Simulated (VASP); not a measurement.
# Te: single point with revPBE

Crystal: Te.

```
Te
1.0
     5.58664    0.00000    0.00000
    -2.79332    4.83817    0.00000
     0.00000    0.00000    3.28485
Te
3
Direct
  0.00000 0.00000 0.00000
  0.33333 0.66667 0.50000
  0.66667 0.33333 0.50000
```

This isn't the form of Te at room conditions, which is trigonal, of chains.

| Property | Result |
| --- | --- |
| Program | VASP 6.6.1 |
| Task | single point |
| Functional | revPBE |
| Potentials or basis | VASP PAW PBE potentials, release 64 (Te) |
| Cutoff | 500 eV |
| k mesh | 7 × 7 × 9 |
| Occupations | fermi-dirac, width 0.1 eV |
| Spin | no spin polarisation |

* Pressure: -0.1 GPa
* Band gap on the k mesh: zero (bands 9 and 10 overlap by 4.42 eV)

Levels at points of the mesh, in eV from the Fermi level:
| k point | band 5 | band 6 | band 7 | band 8 | band 9 | band 10 | band 11 | band 12 | band 13 | band 14 |
| --- | --- | --- | --- | --- | --- | --- | --- | --- | --- | --- |
| (0.00, 0.00, 0.00) | -4.45 | -4.01 | -4.01 | 0.37 | 2.59 | 2.59 | 3.02 | 3.20 | 5.20 | 8.94 |

Wall time 50 s on 1 thread of Intel Xeon 8481C, on a shared host, peak memory 0.21 GiB.

Caveat: the PAW data sets were made with another functional, which shifts forces and pressure a little; spin-orbit coupling is left out, which moves the levels of the heavy elements.
